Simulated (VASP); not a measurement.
# Ba8Ti9O24 (a cell with a defect) in VASP: single point with PBEsol

Aim: the single point of Ba8Ti9O24 (a cell with a defect) with PBEsol.

Program: VASP 6.6.1. These are calculated values, not measurements. Logs are shortened: lines on timing, memory, paths and dates and some standing lists are left out, and cuts for length are marked.

**1. The cell of the first run**

The cell holds a defect, 41 atoms: a = 8.009 Å, b = 8.009 Å, c = 8.009 Å, α = 89.86°, β = 89.86°, γ = 89.85°.

**2. Single point, PBEsol**

Contents of INCAR:

```
SYSTEM = Ba8Ti9O24
  PREC = Accurate
  ENCUT = 520
  EDIFF = 1E-6
  ISMEAR = 0
  SIGMA = 0.02
  LREAL = Auto
  LASPH = .True.
  NELM = 80
  ALGO = Normal
  ISIF = 2
  LWAVE = .False.
  LCHARG = .False.
  GGA = PS
  NBANDS = 192
  KPAR = 2
  NCORE = 2
```

Contents of KPOINTS:

```
Automatic mesh
0
Gamma
  2 2 2
  0 0 0
```

Contents of POSCAR:

```
Ba8Ti9O24
1.0
    5.6557650000      3.2653580000      4.6354540000
   -5.6557650000      3.2653580000      4.6354540000
    0.0000000000     -6.5307150000      4.6354540000
Ba Ti O
8 9 24
Direct
    0.0015468766     -0.0007847266      0.0001501662
   -0.0042366279      0.0010989898      0.5006830781
   -0.0018213126      0.5023394861      0.0022049687
   -0.0393736177      0.5137706519      0.5143997481
    0.5012831202     -0.0007609004     -0.0021701706
    0.5032629518      0.0050576692      0.4987464322
    0.5041789673      0.4994628944      0.0036937736
    0.5667749908      0.5293506990      0.5272445345
    0.2392927365      0.2364883413      0.2349052973
    0.2508543602      0.2465658157      0.7543448077
    0.2510602235      0.7534058832      0.2457154289
    0.2514395928      0.7532693188      0.7531512678
    0.7534512566      0.2545753309      0.2559460460
    0.7520777230      0.2459546786      0.7603735712
    0.7520478270      0.7597693288      0.2460279226
    0.7544135204      0.7638859790      0.7639522498
    0.2906274797      0.4445762382      0.4444408218
    0.2574125307      0.2449475503     -0.0084671419
   -0.0005834817      0.2498484227      0.2490519444
    0.2565637354     -0.0083404818      0.2430183811
    0.2374923080      0.2277155580      0.5016469448
    0.0008609637      0.2492271882      0.7584609568
    0.2503022376     -0.0100388480      0.7414672025
    0.2511098158      0.7415382548     -0.0110328933
    0.0000997622      0.7561373627      0.2489986082
    0.2374000265      0.5018204895      0.2250082305
    0.2515367344      0.7124924141      0.4873044210
    0.0015582131      0.7507587191      0.7500854215
    0.2516533730      0.4873608326      0.7099092440
    0.7456629636      0.2513273609      0.0071236200
    0.4822504238      0.2777583701      0.2797976631
    0.7457323452      0.0059903298      0.2507018987
    0.7560976799      0.2496664545      0.5035149999
    0.5027278808      0.2484514036      0.7470925137
    0.7530461974      0.0035923216      0.7579397725
    0.7525644478      0.7580241867      0.0031709671
    0.5024822739      0.7469284276      0.2479052033
    0.7548705347      0.5023724200      0.2505629690
    0.7542381702      0.7662261152      0.5033562509
    0.5027556362      0.7538228217      0.7539305451
    0.7536366106      0.5043274544      0.7648311132
```

Potentials or basis: VASP PAW PBE potentials, release 64 (Ba_sv, Ti_sv, O).

The run is started by

```console
cat potpaw_PBE.64/Ba_sv/POTCAR potpaw_PBE.64/Ti_sv/POTCAR potpaw_PBE.64/O/POTCAR > POTCAR
mpirun -np 4 vasp_std > vasp.out
```

OUTCAR:

```text
SYSTEM = Ba8Ti9O24
   PREC = Accurate
   ENCUT = 520
   EDIFF = 1E-6
   ISMEAR = 0
   LREAL = Auto
   LASPH = .True.
   NELM = 80
   ISIF = 2
   GGA = PS

 ion  position               nearest neighbor table
   1  0.002  0.999  0.000-  36 2.78  22 2.78  25 2.78  35 2.78  20 2.82  28 2.83  19 2.83  18 2.85
                            32 2.86  24 2.87  23 2.87  30 2.87   9 3.29  16 3.33  15 3.40  14 3.40
   2  0.996  0.001  0.501-  21 2.66  39 2.70  33 2.76  23 2.81  25 2.82  28 2.83  35 2.83  19 2.83
                            32 2.84  22 2.87  20 2.93  27 3.09  13 3.42  15 3.43  16 3.43   9 3.44
   3  0.998  0.502  0.002-  26 2.62  41 2.73  38 2.78  24 2.79  22 2.82  19 2.82  28 2.83  36 2.84
                            25 2.84  30 2.86  18 2.92  29 3.10   9 3.42  16 3.44  13 3.45  14 3.45
   4  0.961  0.514  0.514-  41 2.60  39 2.61  33 2.68  38 2.68  28 2.70  17 2.76  29 2.82  27 2.83
                            25 2.89  22 2.90  19 3.02   8 3.16  21 3.19  26 3.20  16 3.27  14 3.35
   5  0.501  0.999  0.998-  18 2.77  20 2.77  40 2.77  35 2.78  36 2.79  30 2.82  32 2.82  34 2.83
                            37 2.84  23 2.88  24 2.88  31 3.18  16 3.34  14 3.40   9 3.41  15 3.41
   6  0.503  0.005  0.499-  39 2.77  21 2.77  32 2.77  34 2.79  31 2.80  23 2.81  33 2.82  20 2.85
                            40 2.86  37 2.89  35 2.89  27 3.10  13 3.43  15 3.45  10 3.46  14 3.48
   7  0.504  0.499  0.004-  41 2.76  30 2.77  26 2.77  37 2.79  24 2.80  38 2.82  31 2.84  18 2.84
                            40 2.85  36 2.88  34 2.88  29 3.11  14 3.44  13 3.45  11 3.46  15 3.48
   8  0.567  0.529  0.527-  17 2.41  39 2.43  41 2.43  40 2.61  38 2.69  33 2.71  37 2.88  34 2.90
                            31 2.91  29 2.93  27 2.93  16 3.07   4 3.16  15 3.26  14 3.29  13 3.43
   9  0.239  0.236  0.235-  19 1.93  18 1.96  20 1.97  31 2.01  26 2.13  21 2.14  17 2.40   1 3.29
                             5 3.41   3 3.42   2 3.44   7 3.51   6 3.51
  10  0.251  0.247  0.754-  18 1.90  29 1.96  22 2.00  34 2.02  21 2.03  23 2.06   5 3.42   1 3.43
                             6 3.46   3 3.49   2 3.50   7 3.50   4 3.69
  11  0.251  0.753  0.246-  20 1.91  27 1.96  25 2.01  37 2.01  26 2.03  24 2.06   1 3.42   5 3.44
                             7 3.46   3 3.47   2 3.50   6 3.51   4 3.70   8 3.83
  12  0.251  0.753  0.753-  24 1.89  23 1.90  28 2.00  40 2.01  27 2.15  29 2.16   1 3.43   5 3.43
                             3 3.48   2 3.49   7 3.50   6 3.50   4 3.58   8 3.58
  13  0.753  0.255  0.256-  19 1.97  33 1.98  38 1.98  32 1.99  30 1.99  31 2.19   4 3.38   2 3.42
                             6 3.43   8 3.43   3 3.45   7 3.45   1 3.51   5 3.55
  14  0.752  0.246  0.760-  35 1.94  30 1.98  22 1.99  34 2.00  33 2.06  41 2.07   8 3.29   4 3.35
                             5 3.40   1 3.40   7 3.44   3 3.45   2 3.46   6 3.48
  15  0.752  0.760  0.246-  36 1.95  32 1.97  25 1.99  37 2.00  38 2.06  39 2.06   8 3.26   4 3.36
                             1 3.40   5 3.41   2 3.43   6 3.45   3 3.45   7 3.48
  16  0.754  0.764  0.764-  36 1.92  35 1.92  28 1.98  40 2.02  41 2.08  39 2.09   8 3.07   4 3.27
                             1 3.33   5 3.34   2 3.43   3 3.44   7 3.49   6 3.50
  17  0.291  0.445  0.444-  21 1.85  26 1.87  29 2.18  27 2.20   9 2.40   8 2.41  31 2.42   4 2.76
[... 11 lines left out ...]
  28  0.002  0.751  0.750-  16 1.98  12 2.00   4 2.70   1 2.83   2 2.83   3 2.83
  29  0.252  0.487  0.710-  10 1.96  12 2.16  17 2.18   4 2.82   8 2.93   3 3.10   7 3.11
  30  0.746  0.251  0.007-  14 1.98  13 1.99   7 2.77   5 2.82   3 2.86   1 2.87
  31  0.482  0.278  0.280-   9 2.01  13 2.19  17 2.42   6 2.80   7 2.84   8 2.91   5 3.18
  32  0.746  0.006  0.251-  15 1.97  13 1.99   6 2.77   5 2.82   2 2.84   1 2.86
  33  0.756  0.250  0.504-  13 1.98  14 2.06   4 2.68   8 2.71   2 2.76   6 2.82
  34  0.503  0.248  0.747-  14 2.00  10 2.02   6 2.79   5 2.83   7 2.88   8 2.90
  35  0.753  0.004  0.758-  16 1.92  14 1.94   5 2.78   1 2.78   2 2.83   6 2.89
  36  0.753  0.758  0.003-  16 1.92  15 1.95   1 2.78   5 2.79   3 2.84   7 2.88
  37  0.502  0.747  0.248-  15 2.00  11 2.01   7 2.79   5 2.84   8 2.88   6 2.89
  38  0.755  0.502  0.251-  13 1.98  15 2.06   4 2.68   8 2.69   3 2.78   7 2.82
  39  0.754  0.766  0.503-  15 2.06  16 2.09   8 2.43   4 2.61   2 2.70   6 2.77
  40  0.503  0.754  0.754-  12 2.01  16 2.02   8 2.61   5 2.77   7 2.85   6 2.86
  41  0.754  0.504  0.765-  14 2.07  16 2.08   8 2.43   4 2.60   3 2.73   7 2.76

  LATTYP: Found a trigonal (rhomboedric) cell.
 ALAT       =     8.0085998900
 COS(alpha) =     0.0025306705

  Lattice vectors:

 A1 = (   5.6557650000,   3.2653580000,   4.6354540000)
 A2 = (  -5.6557650000,   3.2653580000,   4.6354540000)
 A3 = (   0.0000000000,  -6.5307150000,   4.6354540000)

Analysis of symmetry for initial positions (statically):
=====================================================================
 Subroutine PRICEL returns:
 Original cell was already a primitive cell.

 Routine SETGRP: Setting up the symmetry group for a
 trigonal (rhombohedral) supercell.

 Subroutine GETGRP returns: Found  1 space group operations
 (whereof  1 operations were pure point group operations)
 out of a pool of 12 trial point group operations.

The static configuration has the point symmetry C_1 .

Analysis of symmetry for dynamics (positions and initial velocities):
=====================================================================
 Subroutine PRICEL returns:
 Original cell was already a primitive cell.
[... 143 lines left out ...]
  0.000000  0.000000  0.000000      1.000000
  0.500000  0.000000 -0.000000      1.000000
  0.000000  0.500000 -0.000000      1.000000
 -0.000000 -0.000000  0.500000      1.000000
  0.500000  0.500000 -0.000000      1.000000
  0.500000  0.000000  0.500000      1.000000
  0.000000  0.500000  0.500000      1.000000
  0.500000  0.500000  0.500000      1.000000
   k-points           NKPTS =      8   k-points in BZ     NKDIM =      8   number of bands    NBANDS=    192
   number of dos      NEDOS =    301   number of ions     NIONS =     41
   total plane-waves  NPLWV = 216000
   dimension x,y,z NGX =    60 NGY =   60 NGZ =   60
   dimension x,y,z NGXF=   120 NGYF=  120 NGZF=  120
   ions per type =               8   9  24
   NGX,Y,Z   is equivalent  to a cutoff of  12.46, 12.46, 12.46 a.u.
   NGXF,Y,Z  is equivalent  to a cutoff of  24.91, 24.91, 24.91 a.u.
 SYSTEM =  Ba8Ti9O24
   PREC   = accura    normal or accurate (medium, high low for compatibility)
   ISTART =      0    job   : 0-new  1-cont  2-samecut
   ICHARG =      2    charge: 1-file 2-atom 10-const
   ISPIN  =      1    spin polarized calculation?
   LNONCOLLINEAR =      F non collinear calculations
   LSORBIT =      F    spin-orbit coupling
   LASPH  =      T    aspherical Exc in radial PAW
   ENCUT  =  520.0 eV  38.22 Ry    6.18 a.u.  14.89 14.89 14.89*2*pi/ulx,y,z
   NELM   =     80;   NELMIN=  2; NELMDL= -5     # of ELM steps
   EDIFF  = 0.1E-05   stopping-criterion for ELM
   LREAL  =      T    real-space projection
   EDIFFG = 0.1E-04   stopping-criterion for IOM
   NSW    =      0    number of steps for IOM
   IBRION =     -1    ionic relax: 0-MD 1-quasi-New 2-CG
   NFREE  =      0    steps in history (QN), initial steepest desc. (CG)
   ISIF   =      2    stress and relaxation
   ISYM   =      2    0-nonsym 1-usesym 2-fastsym
   POTIM  = 0.5000    time-step for ionic-motion
   TEBEG  =    0.0;   TEEND  =   0.0 temperature during run
   PSTRESS=    0.0 pullay stress
   NELECT =     332.0000    total number of electrons
   NUPDOWN=      -1.0000    fix difference up-down
   EMIN   =  10.00;   EMAX   =-10.00  energy-range for DOS
   EFERMI =   0.00;   METHOD = LEGACY
   ISMEAR =     0;   SIGMA  =   0.02  broadening in eV -4-tet -1-fermi 0-gaus
   EFERMI_NEDOS =   21; number of points for ismear=-14 and -15
   IALGO  =     38    algorithm
   IMIX   =      4    mixing-type and parameters
     AMIX     =   0.40;   BMIX     =  1.00
     AMIX_MAG =   1.60;   BMIX_MAG =  1.00
  volume/ion in A,a.u.               =      12.53        84.54
  Fermi-wavevector in a.u.,A,eV,Ry     =   1.415464  2.674840 27.259813  2.003540
  Thomas-Fermi vector in A             =   2.536900
   LORBIT       =      0    0 simple, 1 ext, 2 COOP (PROOUT), +10 PAW based schemes
   GGA     = PS    functional components
   LHFCALC =     F    Hartree Fock is set to
   AEXX    =    0.0000 exact exchange contribution
   IVDW    =     0    specifies the selected vdW correction
   LEPSILON=     F    determine dielectric tensor
   LRPA    =     F    only Hartree local field effects (RPA)
 non-spin polarized calculation
 Gauss-broadening in eV      SIGMA  =   0.02
  energy-cutoff  :      520.00
  volume of cell :      513.65
 maximum number of plane-waves:     13853
 NGX is ok and might be reduce to    60

 number of electron     332.0000003 magnetization

 Free energy of the ion-electron system (eV)
  ---------------------------------------------------
  ext. energy  EPLUGINS =         0.00000000
  ---------------------------------------------------
  free energy    TOTEN  =      -339.79953409 eV

  energy without entropy =     -339.79679031  energy(sigma->0) =     -339.79816220

 E-fermi :   6.3707     XC(G=0): -11.6610

 val. band max:        6.3644327003   @ k =   0.0000   0.5000   0.5000
 cond. band min:       6.3762626123   @ k =   0.0000   0.0000   0.0000
 fundamental gap:      0.0118299120
 Fermi energy:         6.3706703823

 k-point     1 :       0.0000    0.0000    0.0000
  band No.  band energies     occupation
      1     -51.7427      2.00000
      2     -51.7296      2.00000
      3     -51.6571      2.00000
      4     -51.6559      2.00000
      5     -51.6213      2.00000
      6     -51.6186      2.00000
[... 1437 lines left out ...]
    177       7.5693      0.00000
    178       7.5887      0.00000
 [bands above 178 left out]

------------------------ aborting loop because EDIFF is reached ----------------------------------------

  FORCE on cell =-STRESS in cart. coord.  units (eV):
  Direction    XX          YY          ZZ          XY          YZ          ZX
  --------------------------------------------------------------------------------------
  -------------------------------------------------------------------------------------
  Total        9.6964357     11.5911809     19.4262234     -1.0796701      4.2850172      7.3856294
  in kB       30.2452419     36.1553548     60.5945160     -3.3677202     13.3658786     23.0373465
  external PRESSURE =      42.3317042 kB  Pullay stress =       0.0000000 kB

 VOLUME and BASIS-vectors are now :
 -----------------------------------------------------------------------------
  energy-cutoff  :      520.00
  volume of cell :      513.65
      direct lattice vectors                 reciprocal lattice vectors
     5.655765000  3.265358000  4.635454000     0.088405370  0.051040861  0.071909530
    -5.655765000  3.265358000  4.635454000    -0.088405370  0.051040861  0.071909530
     0.000000000 -6.530715000  4.635454000     0.000000000 -0.102081722  0.071909541

 POSITION                                       TOTAL-FORCE (eV/Angst)
 -----------------------------------------------------------------------------------
     -5.64258      3.26687      4.63968        -0.060725      0.022772     -0.000165
      5.62559     -0.01471      6.94180         0.122670     -0.044287      0.026806
      2.80435      4.88533      6.96580        -0.097952      0.066998     -0.252961
      2.52731      1.45504      9.21898         0.634869      0.374454      0.238164
     -2.81632     -1.61680     11.58100         0.015229     -0.054398      0.047742
      2.81773     -1.59732      4.66821        -0.051551     -0.041554     -0.013785
[... 33 lines left out ...]
     -1.41998     -0.82053      9.31962        -0.061229     -0.007465      0.104347
      1.41003     -0.88719      9.37657         0.133172      0.043156      0.128983
 -----------------------------------------------------------------------------------
    total drift:                               -0.036123      0.002562      0.003674

  FREE ENERGIE OF THE ION-ELECTRON SYSTEM (eV)
  ---------------------------------------------------
  free  energy   TOTEN  =      -339.7995340911 eV

  energy  without entropy=     -339.7967903099  energy(sigma->0) =     -339.79816220
```

Run time: 13 min. Hardware: 4 MPI ranks of Oxide Virtual Turin-like, shared host; peak memory 0.48 GiB.

What came out:

* Free energy: -339.7995 eV
* Pressure: 4.2 GPa
* Largest force: 0.775 eV/Å
* Band gap on the k mesh: zero (bands 166 and 167 overlap by 0.59 eV)

Forces in eV/Å, atoms in the order of the input:
```
Ba  -0.061  0.023  0.000
Ba   0.123 -0.044  0.027
Ba  -0.098  0.067 -0.253
Ba   0.635  0.374  0.238
Ba   0.015 -0.054  0.048
Ba  -0.052 -0.042 -0.014
Ba  -0.006 -0.068  0.037
Ba   0.265  0.094  0.547
Ti   0.311  0.054 -0.265
Ti   0.004 -0.039 -0.113
Ti  -0.106  0.043  0.079
Ti   0.089  0.181 -0.059
Ti  -0.039  0.131 -0.023
Ti  -0.053 -0.058  0.070
Ti  -0.089  0.013 -0.007
Ti   0.010  0.020  0.117
Ti  -0.092  0.148 -0.252
O   -0.130 -0.006 -0.071
O   -0.145 -0.123 -0.304
O   -0.075 -0.133 -0.061
O   -0.098 -0.206 -0.272
O   -0.032  0.046 -0.061
O    0.035 -0.034 -0.003
O   -0.037 -0.009 -0.013
O    0.014  0.014 -0.015
O   -0.074 -0.216 -0.013
O    0.196  0.122  0.021
O   -0.014 -0.046  0.081
O    0.132  0.025  0.120
O   -0.062 -0.105 -0.097
O   -0.354 -0.124 -0.006
O   -0.167  0.011 -0.022
O   -0.082 -0.058  0.087
O   -0.056 -0.005  0.005
O    0.002  0.009  0.002
O    0.046 -0.016  0.011
O   -0.042 -0.055  0.000
O   -0.099  0.021  0.125
O    0.114  0.011  0.076
O   -0.061 -0.007  0.104
O    0.133  0.043  0.129
```

Levels at points of the mesh, in eV from the Fermi level:
```
           k point  band 162  band 163  band 164  band 165  band 166  band 167  band 168  band 169
(0.00, 0.00, 0.00)     -2.43     -2.39     -2.35     -0.41     -0.23     -0.15     -0.13      0.01
(0.50, 0.00, 0.00)     -2.74     -2.69     -2.54     -0.42     -0.20      0.25      0.52      0.62
(0.00, 0.50, 0.00)     -2.67     -2.44     -2.41     -0.21     -0.07     -0.04      0.31      0.53
(0.00, 0.00, 0.50)     -2.68     -2.43     -2.40     -0.22     -0.07     -0.03      0.31      0.54
(0.50, 0.50, 0.00)     -2.77     -2.71     -2.70     -0.23      0.31      0.43      0.66      0.68
(0.50, 0.00, 0.50)     -2.77     -2.72     -2.69     -0.24      0.29      0.45      0.66      0.69
(0.00, 0.50, 0.50)     -2.75     -2.73     -2.68     -0.01      0.23      0.48      0.63      0.66
(0.50, 0.50, 0.50)     -2.82     -2.81     -2.79     -0.10      0.44      0.48      0.78      0.90
```

Caveat: the k points lie up to 0.39 Å⁻¹ apart, too coarse for converged energies and pressures of a metal; the PAW data sets were made with another functional, which shifts forces and pressure a little; spin-orbit coupling is left out, which moves the levels of the heavy elements; semilocal functionals often make such compounds metallic where correlation or magnetic order opens a gap, which also shifts bond lengths.
